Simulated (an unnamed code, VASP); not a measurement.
Two plane-wave programs on TiSi3O8

```xyz
12
Lattice="2.8859 0.0000 0.0000 0.0000 6.2618 0.0000 0.0000 0.0000 6.8696" Properties=species:S:1:pos:R:3 pbc="T T T"
Ti    0.0000    0.0000   -0.4884
Si    1.4429    1.5548    3.7008
Si    0.0000    3.1309   -0.0996
Si    1.4429    4.7070    3.7008
O     1.4429    0.0000    4.5901
O     1.4429    0.0000    0.5808
O     0.0000    1.3699    2.9401
O     0.0000    1.7984    5.8395
O     1.4429    3.1309    4.0848
O     1.4429    3.1309    0.7192
O     0.0000    4.8919    2.9401
O     0.0000    4.4635    5.8395
```

Alike in both runs: task single point; functional r2SCAN; k mesh 8 × 4 × 4; no spin polarisation.

|  | VASP | unnamed code |
| --- | --- | --- |
| version | VASP 6.6.1 | unnamed code |
| potentials or method | VASP PAW PBE potentials, release 64 (Ti_sv, Si, O) | plane waves, PAW |
| plane-wave cutoff (eV) | 520 | 500 |
| occupations | gaussian, width 0.01 eV | fixed |
| valence electrons in the cell | 72 | 72 |

```csv
,VASP,unnamed code,unnamed code less VASP
gap on the k mesh at the Fermi level (eV),3.77,3.76,-0.002
pressure (GPa),0.6,0.0,-0.63
rms of the force components (eV/Å),0.043,0.002,-0.0416
```

VASP's potentials were made for PBE, not for r2SCAN.

How long it took:

|  | VASP | unnamed code |
| --- | --- | --- |
| wall time | not given | 18 s |
| run on | 1 core | 2 threads |
| processor | Intel Xeon Platinum 8488C (Sapphire Rapids) | AMD EPYC 7R13 (Zen 3) |
| GPUs | none | 1 NVIDIA H100 GPU |
| launch command | `mpirun -np 1 vasp_std > vasp.out` | not recorded |

Each run was timed once on a host shared with other jobs, which can slow it. A run may also have computed things that aren't shown. The unnamed code was a development build.
